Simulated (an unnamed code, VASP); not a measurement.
## One calculation of YN, two programs

```
CELL_PARAMETERS angstrom
0.00000 2.64799 2.64799
2.64799 0.00000 2.64799
2.64799 2.64799 0.00000
ATOMIC_POSITIONS crystal
Y 0.00000 0.00000 0.00000
N 0.75000 0.75000 0.75000
```

Alike in both runs: task single point; functional RPBE; k mesh 6 × 6 × 6; occupations gaussian, width 0.1 eV; no spin polarisation; Hubbard terms Y d U = 7.2 eV.

|  | VASP | unnamed code |
| --- | --- | --- |
| version | VASP 6.6.1 | unnamed code |
| potentials or method | VASP PAW PBE potentials, release 64 (Y_sv, N_h) | scalar-relativistic, plane waves, PAW |
| plane-wave cutoff (eV) | 1330 | 420 |
| valence electrons in the cell | 16 | 16 |

```csv
,VASP,unnamed code,unnamed code less VASP
gap on the k mesh at the Fermi level (eV),1.52,1.40,-0.113
least direct gap on the mesh (eV),2.48,2.36,-0.127
pressure (GPa),20.0,12.6,-7.42
```

VASP's potentials were made for PBE, not for RPBE. The programs project onto different local orbitals, so the same U acts differently, and such runs can settle in different states.

Time and hardware:

- unnamed code: 4 s of wall time on 1 thread (processor not recorded), started by `dft run input.yaml --threads 1 --pin off --max-ram 1331MiB --backend cpu --events-out ev --progress --plain --runs-dir out`.

Each time is that of a single run on a shared host, so it is rough. A time includes anything else that the run computed. The unnamed code was a development build.
